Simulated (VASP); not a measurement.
# Si40H16C in VASP: single point with PBE+D3(BJ)

Aim: the single point of Si40H16C with PBE+D3(BJ).

Program: VASP 6.6.1. These are calculated values, not measurements. Logs are shortened: lines on timing, memory, paths and dates and some standing lists are left out, and cuts for length are marked.

### Step 1. The cell of the first run

The cell holds a slab with vacuum, 57 atoms: a = 7.679 Å, b = 15.358 Å, c = 19.256 Å, α = 90.00°, β = 90.00°, γ = 90.00°.

### Step 2. Single point, PBE+D3(BJ), collinear spin

Input file INCAR:

```
  PREC = Accurate
  ENCUT = 520
  EDIFF = 1E-7
  ISMEAR = -1
  SIGMA = 0.02
  LREAL = Auto
  LASPH = True
  NELM = 150
  ALGO = Normal
  ISIF = 2
  LWAVE = False
  LCHARG = False
  ISPIN = 2
  MAGMOM = 0 0 0 0 0 0 0 0 0 0 0 0 0 0 0 0 0 0 0 0 0 0 0 0 0 0 0 0 0 0 0 0 0 0 0 0 0 0 0 0 0 0 0 0 0 0 0 0 0 0 0 0 0 0 0 0 1
  LORBIT = 11
  GGA = PE
  IVDW = 12
  NBANDS = 128
  LUSENCCL = False
```

Input file KPOINTS:

```
regular mesh
0
Gamma
  2 1 1
```

Input file POSCAR:

```
Si40H16C
1.0
    7.6791800000      0.0000000000      0.0000000000
    0.0000000000     15.3583590000      0.0000000000
    0.0000000000      0.0000000000     19.2555000000
H Si C
16 40 1
Direct
    0.4093920000      0.0000000000      0.0519332000
    0.0906080000      0.0000000000      0.0519332000
    0.9093920000      0.0000000000      0.0519332000
    0.5906080000      0.0000000000      0.0519332000
    0.4093920000      0.2500000000      0.0519332000
    0.0906080000      0.2500000000      0.0519332000
    0.9093920000      0.2500000000      0.0519332000
    0.5906080000      0.2500000000      0.0519332000
    0.4093920000      0.5000000000      0.0519332000
    0.0906080000      0.5000000000      0.0519332000
    0.9093920000      0.5000000000      0.0519332000
    0.5906080000      0.5000000000      0.0519332000
    0.4093920000      0.7500000000      0.0519332000
    0.0906080000      0.7500000000      0.0519332000
    0.9093920000      0.7500000000      0.0519332000
    0.5906080000      0.7500000000      0.0519332000
    0.2500000000      0.0000000000      0.0968814000
    0.7500000000      0.0000000000      0.0968814000
    0.2500000000      0.2500000000      0.0968814000
    0.7500000000      0.2500000000      0.0968814000
    0.2500000000      0.5000000000      0.0968814000
    0.7500000000      0.5000000000      0.0968814000
    0.2500000000      0.7500000000      0.0968814000
    0.7500000000      0.7500000000      0.0968814000
    0.2500169520      0.1236027778      0.1653168938
    0.7499889889      0.1248122148      0.1627881535
    0.2498925229      0.3745227292      0.1711686224
    0.7499223665      0.3759576113      0.1696465901
    0.2500120385      0.6255784204      0.1637067093
    0.7499937231      0.6255671048      0.1635265377
    0.2499853690      0.8750504686      0.1685247750
    0.7502379431      0.8748894320      0.1687839581
   -0.0026525820      0.1265521379      0.2319723382
    0.5026991906      0.1265332178      0.2320036648
   -0.0023605118      0.3777796722      0.2434830730
    0.5021673839      0.3778042486      0.2434470392
   -0.0002806780      0.6226874621      0.2310817444
    0.5002837617      0.6227274541      0.2310931183
    0.0006628840      0.8768089577      0.2405079043
    0.4995719718      0.8767745511      0.2404439734
   -0.0125731246      0.0048964044      0.3095648855
    0.5128061918      0.0048092508      0.3095980966
   -0.0279144586      0.2460823493      0.3071600397
    0.5280826212      0.2461451783      0.3071063008
   -0.0011312344      0.5077382836      0.3103928710
    0.5010978125      0.5077525393      0.3104024969
   -0.0005910939      0.7473852576      0.3082514012
    0.5006244187      0.7474134869      0.3082651581
    0.2501534536      0.0578684980      0.3525791715
    0.7505245258     -0.0313985558      0.3937448587
    0.2501966978      0.2042859473      0.3576884866
    0.7494501358      0.1096684773      0.3662845481
    0.2499656014      0.5338233092      0.3793372123
    0.7500082006      0.5337115021      0.3808662426
    0.2500301979      0.6775655977      0.3459901527
    0.7499932769      0.6776177870      0.3470381186
    0.7501425342      0.2207986766      0.3437142563
```

Potentials or basis: VASP PAW PBE potentials, release 64 (H, Si, C).

Command:

```
cat potpaw_PBE.64/H/POTCAR potpaw_PBE.64/Si/POTCAR potpaw_PBE.64/C/POTCAR > POTCAR
mpirun -np 1 vasp_std > vasp.out
```

OUTCAR:

```text
PREC = Accurate
   ENCUT = 520
   EDIFF = 1E-7
   ISMEAR = -1
   LREAL = Auto
   LASPH = True
   NELM = 150
   ISIF = 2
   ISPIN = 2
   LORBIT = 11
   GGA = PE
   IVDW = 12
 IVDW          = 12

 ion  position               nearest neighbor table
   1  0.409  0.000  0.052-  17 1.50
   2  0.091  0.000  0.052-  17 1.50
   3  0.909  0.000  0.052-  18 1.50
   4  0.591  0.000  0.052-  18 1.50
   5  0.409  0.250  0.052-  19 1.50
   6  0.091  0.250  0.052-  19 1.50
[... 8 lines left out ...]
  15  0.909  0.750  0.052-  24 1.50
  16  0.591  0.750  0.052-  24 1.50
  17  0.250  0.000  0.097-   1 1.50   2 1.50  25 2.31  31 2.36
[... 26 lines left out ...]
  44  0.528  0.246  0.307-  57 1.89  34 2.35  36 2.37  51 2.43  52 2.93
  45  0.999  0.508  0.310-  37 2.33  53 2.38  35 2.38  54 2.38
  46  0.501  0.508  0.310-  38 2.33  53 2.38  36 2.38  54 2.38
  47  0.999  0.747  0.308-  56 2.32  55 2.32  39 2.38  37 2.42
  48  0.501  0.747  0.308-  56 2.32  55 2.32  40 2.38  38 2.42
  49  0.250  0.058  0.353-  51 2.25  42 2.33  41 2.33
  50  0.751  0.969  0.394-  52 2.23  41 2.50  42 2.50
  51  0.250  0.204  0.358-  49 2.25  44 2.43  43 2.43
  52  0.749  0.110  0.366-  57 1.76  50 2.23  42 2.66  41 2.67  44 2.93  43 2.93
  53  0.250  0.534  0.379-  55 2.30  45 2.38  46 2.38
  54  0.750  0.534  0.381-  56 2.30  45 2.38  46 2.38
  55  0.250  0.678  0.346-  53 2.30  48 2.32  47 2.32  38 3.05  37 3.05
  56  0.750  0.678  0.347-  54 2.30  48 2.32  47 2.32  38 3.06  37 3.06
  57  0.750  0.221  0.344-  52 1.76  43 1.88  44 1.89

  LATTYP: Found a simple orthorhombic cell.
 ALAT       =     7.6791800000
 B/A-ratio  =     1.9999998698
 C/A-ratio  =     2.5074942898

  Lattice vectors:

 A1 = (   7.6791800000,   0.0000000000,   0.0000000000)
 A2 = (   0.0000000000,  15.3583590000,   0.0000000000)
 A3 = (   0.0000000000,   0.0000000000,  19.2555000000)

Analysis of symmetry for initial positions (statically):
=====================================================================
 Subroutine PRICEL returns:
 Original cell was already a primitive cell.

 Routine SETGRP: Setting up the symmetry group for a
 simple orthorhombic supercell.

 Subroutine GETGRP returns: Found  1 space group operations
 (whereof  1 operations were pure point group operations)
 out of a pool of  8 trial point group operations.

The static configuration has the point symmetry C_1 .

Analysis of symmetry for dynamics (positions and initial velocities):
=====================================================================
 Subroutine PRICEL returns:
 Original cell was already a primitive cell.

 Routine SETGRP: Setting up the symmetry group for a
 simple orthorhombic supercell.

 Subroutine GETGRP returns: Found  1 space group operations
 (whereof  1 operations were pure point group operations)
 out of a pool of  8 trial point group operations.

The dynamic configuration has the point symmetry C_1 .

Analysis of structural, dynamic, and magnetic symmetry:
=====================================================================
 Subroutine PRICEL returns:
 Original cell was already a primitive cell.

 Routine SETGRP: Setting up the symmetry group for a
 simple orthorhombic supercell.

 Subroutine GETGRP returns: Found  1 space group operations
 (whereof  1 operations were pure point group operations)
 out of a pool of  8 trial point group operations.

The overall configuration has the point symmetry C_1 .

 Subroutine INISYM returns: Found  1 space group operations
 (whereof  1 operations are pure point group operations),
 and found     1 'primitive' translations

----------------------------------------------------------------------------------------

                                     Primitive cell

  volume of cell :    2270.9860

  direct lattice vectors                    reciprocal lattice vectors
     7.679180000  0.000000000  0.000000000     0.130222237  0.000000000  0.000000000
     0.000000000 15.358359000  0.000000000     0.000000000  0.065111123  0.000000000
     0.000000000  0.000000000 19.255500000     0.000000000  0.000000000  0.051933214

  length of vectors
     7.679180000 15.358359000 19.255500000     0.130222237  0.065111123  0.051933214

  position of ions in fractional coordinates (direct lattice)
[... 164 lines left out ...]
   ENCUT  =  520.0 eV  38.22 Ry    6.18 a.u.  14.28 28.56 35.80*2*pi/ulx,y,z
   NELM   =    150;   NELMIN=  2; NELMDL= -5     # of ELM steps
   EDIFF  = 0.1E-06   stopping-criterion for ELM
   LREAL  =      T    real-space projection
   EDIFFG = 0.1E-05   stopping-criterion for IOM
   NSW    =      0    number of steps for IOM
   IBRION =     -1    ionic relax: 0-MD 1-quasi-New 2-CG
   NFREE  =      0    steps in history (QN), initial steepest desc. (CG)
   ISIF   =      2    stress and relaxation
   ISYM   =      2    0-nonsym 1-usesym 2-fastsym
   POTIM  = 0.5000    time-step for ionic-motion
   TEBEG  =    0.0;   TEEND  =   0.0 temperature during run
   PSTRESS=    0.0 pullay stress
   NELECT =     180.0000    total number of electrons
   NUPDOWN=      -1.0000    fix difference up-down
   EMIN   =  10.00;   EMAX   =-10.00  energy-range for DOS
   EFERMI =   0.00;   METHOD = LEGACY
   ISMEAR =    -1;   SIGMA  =   0.02  broadening in eV -4-tet -1-fermi 0-gaus
   EFERMI_NEDOS =   21; number of points for ismear=-14 and -15
   IALGO  =     38    algorithm
   IMIX   =      4    mixing-type and parameters
     AMIX     =   0.40;   BMIX     =  1.00
     AMIX_MAG =   1.60;   BMIX_MAG =  1.00
  volume/ion in A,a.u.               =      39.84       268.87
  Fermi-wavevector in a.u.,A,eV,Ry     =   0.703225  1.328902  6.728423  0.494525
  Thomas-Fermi vector in A             =   1.788138
   LORBIT       =     11    0 simple, 1 ext, 2 COOP (PROOUT), +10 PAW based schemes
   GGA     = PE    functional components
   LHFCALC =     F    Hartree Fock is set to
   AEXX    =    0.0000 exact exchange contribution
   IVDW    =    12    specifies the selected vdW correction
   LEPSILON=     F    determine dielectric tensor
   LRPA    =     F    only Hartree local field effects (RPA)
 spin polarized calculation
  energy-cutoff  :      520.00
  volume of cell :     2270.99
 maximum number of plane-waves:     61092
 NGX is ok and might be reduce to    60

 number of electron     180.0000002 magnetization       0.0023946

 number of electron     180.0000002 magnetization      -0.0000028

 Free energy of the ion-electron system (eV)
  ---------------------------------------------------
  ext. energy  EPLUGINS =         0.00000000
  ---------------------------------------------------
  free energy    TOTEN  =      -263.82538591 eV

  energy without entropy =     -263.82538114  energy(sigma->0) =     -263.82538352

 E-fermi :  -0.6147     XC(G=0):  -4.3247

 val. band max:       -0.8460643877   @ k =   0.5000   0.0000   0.0000
 cond. band min:      -0.3832268283   @ k =   0.0000   0.0000   0.0000
 fundamental gap:      0.4628375594
 Fermi energy:        -0.6147020446

 spin component 1

 k-point     1 :       0.0000    0.0000    0.0000
  band No.  band energies     occupation
      1     -13.7460      1.00000
      2     -12.5102      1.00000
      3     -11.9894      1.00000
      4     -11.6132      1.00000
      5     -11.2980      1.00000
      6     -11.0828      1.00000
[... 199 lines left out ...]
    101       1.2103      0.00000
    102       1.4130      0.00000
 Fermi energy:        -0.6147020446

 spin component 2

 k-point     1 :       0.0000    0.0000    0.0000
  band No.  band energies     occupation
      1     -13.7460      1.00000
      2     -12.5102      1.00000
      3     -11.9894      1.00000
      4     -11.6132      1.00000
      5     -11.2980      1.00000
      6     -11.0828      1.00000
[... 199 lines left out ...]
    101       1.2103      0.00000
    102       1.4130      0.00000
 [bands above 102 left out]

------------------------ aborting loop because EDIFF is reached ----------------------------------------

 Edisp (eV)  -10.27074

 E8    (eV) :    -4.2773

  FORCE on cell =-STRESS in cart. coord.  units (eV):
  Direction    XX          YY          ZZ          XY          YZ          ZX
  --------------------------------------------------------------------------------------
  -------------------------------------------------------------------------------------
  Total      26.48886    -6.88965    -0.56524     0.00127    -0.01483    -0.03673
  in kB      18.68785    -4.86064    -0.39878     0.00090    -0.01046    -0.02591
  external pressure =        4.48 kB  Pullay stress =        0.00 kB

 VOLUME and BASIS-vectors are now :
 -----------------------------------------------------------------------------
  energy-cutoff  :      520.00
  volume of cell :     2270.99
      direct lattice vectors                 reciprocal lattice vectors
     7.679180000  0.000000000  0.000000000     0.130222237  0.000000000  0.000000000
     0.000000000 15.358359000  0.000000000     0.000000000  0.065111123  0.000000000
     0.000000000  0.000000000 19.255500000     0.000000000  0.000000000  0.051933214

 POSITION                                       TOTAL-FORCE (eV/Angst)
 -----------------------------------------------------------------------------------
      3.14379      0.00000      1.00000        -0.619455     -0.094177      0.019657
      0.69580      0.00000      1.00000         0.619057     -0.093831      0.019693
      6.98338      0.00000      1.00000        -0.634842     -0.137952     -0.009952
      4.53539      0.00000      1.00000         0.634446     -0.139670     -0.008607
      3.14379      3.83959      1.00000        -0.587940      0.066883      0.036429
      0.69580      3.83959      1.00000         0.588130      0.065786      0.036118
[... 49 lines left out ...]
      5.75933     10.40710      6.68239         0.001752      0.003386     -0.008863
      5.76048      3.39111      6.61839        -0.015308     -0.000901      0.001543
 -----------------------------------------------------------------------------------
    total drift:                                0.001720      0.020310      0.002539

  FREE ENERGIE OF THE ION-ELECTRON SYSTEM (eV)
  ---------------------------------------------------
  free  energy   TOTEN  =      -274.0961237910 eV

  energy  without entropy=     -274.0961190269  energy(sigma->0) =     -274.09612141

 total charge

# of ion       s       p       d       tot
------------------------------------------
    1        0.567   0.019   0.000   0.586
    2        0.567   0.019   0.000   0.586
    3        0.568   0.019   0.000   0.587
    4        0.568   0.019   0.000   0.587
    5        0.566   0.019   0.000   0.585
    6        0.566   0.019   0.000   0.585
[... 49 lines left out ...]
   56        0.810   0.827   0.000   1.637
   57        0.862   1.577   0.000   2.440
--------------------------------------------------
tot         40.398  38.960   0.000  79.358

 magnetization (x)

# of ion       s       p       d       tot
------------------------------------------
    1       -0.000  -0.000   0.000  -0.000
    2       -0.000  -0.000   0.000  -0.000
    3       -0.000  -0.000   0.000  -0.000
    4       -0.000  -0.000   0.000  -0.000
    5       -0.000  -0.000   0.000  -0.000
    6       -0.000  -0.000   0.000  -0.000
[... 49 lines left out ...]
   56        0.000   0.000   0.000   0.000
   57        0.000   0.000   0.000   0.000
--------------------------------------------------
tot          0.000   0.000   0.000   0.000
```

Wall time 4.2 min (1 × NVIDIA H100 80GB with 1 thread of AMD EPYC 7R13 (Zen 3), shared host); peak memory 2.9 GiB.

What came out:

```yaml
Free_energy: -274.0961 eV
Largest_force: 0.650 eV/Å
Band_gap_on_the_k_mesh: 0.46 eV (least direct gap 0.71 eV)
Net_moment: 0.00 μB per cell
Valence_electrons_inside_the_program's_atomic_spheres: H 0.59, 0.58 (each value once); Si 1.75, 1.74, 1.72, 1.67, 1.68, 1.69, 1.66, 1.64, 1.62, 1.65 (each value once); C 2.44
Dispersion_energy_per_atom: -0.180 eV
```

Forces in eV/Å, atoms in the order of the input:
```
H   -0.619 -0.094  0.020
H    0.619 -0.094  0.020
H   -0.635 -0.138 -0.010
H    0.634 -0.140 -0.009
H   -0.588  0.067  0.036
H    0.588  0.066  0.036
H   -0.621  0.123 -0.022
H    0.621  0.122 -0.022
H   -0.599 -0.094  0.015
H    0.599 -0.093  0.015
H   -0.610 -0.059 -0.013
H    0.610 -0.059 -0.014
H   -0.623  0.108  0.013
H    0.623  0.108  0.013
H   -0.630  0.110  0.001
H    0.630  0.112  0.003
Si   0.000 -0.086 -0.040
Si   0.003 -0.121 -0.123
Si   0.000  0.070  0.268
Si  -0.002  0.261 -0.017
Si   0.000 -0.318  0.129
Si  -0.001 -0.189 -0.061
Si   0.000  0.150 -0.101
Si   0.003  0.164 -0.106
Si   0.003  0.008  0.006
Si   0.000 -0.002 -0.010
Si   0.000  0.003  0.009
Si   0.002  0.010 -0.007
Si  -0.001  0.000  0.002
Si   0.000  0.000  0.000
Si   0.008  0.007 -0.005
Si  -0.010 -0.001 -0.010
Si  -0.007  0.008 -0.003
Si   0.005  0.010 -0.004
Si  -0.007 -0.007 -0.003
Si   0.010 -0.002 -0.001
Si  -0.009  0.004  0.003
Si   0.009 -0.001  0.003
Si  -0.004 -0.001  0.008
Si   0.004  0.002  0.005
Si   0.010 -0.001  0.007
Si  -0.007 -0.004  0.009
Si   0.022 -0.002 -0.010
Si  -0.008 -0.011 -0.005
Si   0.000  0.004  0.001
Si   0.000  0.004 -0.001
Si   0.000 -0.011 -0.011
Si   0.001 -0.010 -0.011
Si   0.001  0.002  0.000
Si  -0.009  0.019 -0.011
Si  -0.004 -0.007  0.018
Si   0.006 -0.013 -0.006
Si   0.001  0.006  0.008
Si  -0.001  0.000 -0.007
Si  -0.002  0.010  0.007
Si   0.002  0.003 -0.009
C   -0.015 -0.001  0.002
```

Levels at points of the mesh, in eV from the valence-band top:
Spin up:
```
           k point  band 88  band 89  band 90  band 91  band 92  band 93
(0.00, 0.00, 0.00)    -0.44    -0.30    -0.25     0.46     0.57     0.66
(0.50, 0.00, 0.00)    -0.22    -0.20     0.00     0.89     1.05     1.07
```
Spin down:
```
           k point  band 86  band 87  band 88  band 89  band 90  band 91  band 92  band 93  band 94  band 95
(0.00, 0.00, 0.00)    -0.71    -0.68    -0.44    -0.30    -0.25     0.46     0.57     0.66     0.82     0.88
(0.50, 0.00, 0.00)    -0.79    -0.25    -0.22    -0.20     0.00     0.89     1.05     1.07     1.14     1.39
```

Caveat: there is no dipole correction, which matters where the two faces differ.
